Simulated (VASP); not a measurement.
Hg, 2 atoms in the cell. It takes space group P6_3/mmc (No. 194, hexagonal). The conventional cell has a = 3.195 Å, b = 3.195 Å, c = 5.218 Å, α = 90.00°, β = 90.00°, γ = 120.00°. Within 4.2 Å of Hg (site symmetry -6m2) lie 12 Hg at 3.20 Å. 

```yaml
Program: VASP 6.6.1
Task: relaxation of cell and atoms
Functional: BLYP
Potentials_or_basis: VASP PAW PBE potentials, release 64 (Hg)
Cutoff: 600 eV
k_mesh: 11 × 11 × 6
Occupations: fermi-dirac, width 0.1 eV
Spin: no spin polarisation
Dipole_correction: no
Further_INCAR_settings: ALGO = Normal; EDIFF = 1e-07; IBRION = 2; EDIFFG = -0.01; NSW = 80; ISIF = 3
```

Potentials or basis: VASP PAW PBE potentials, release 64 (Hg).

The run is started by

```sh
$ cat potpaw_PBE.64/Hg/POTCAR > POTCAR
$ mpirun -np 1 vasp_std > vasp.out
```

Hardware: 1 thread of Intel(R) Xeon(R) Platinum 8488C (Sapphire Rapids), with other jobs on the host.

Estimate the wall time of this run.

Run time: 5.9 min on 1 thread of Intel(R) Xeon(R) Platinum 8488C (Sapphire Rapids), on a shared host, peak memory 0.21 GiB. Counts: scf iterations 82, k points 64, ion steps 9.
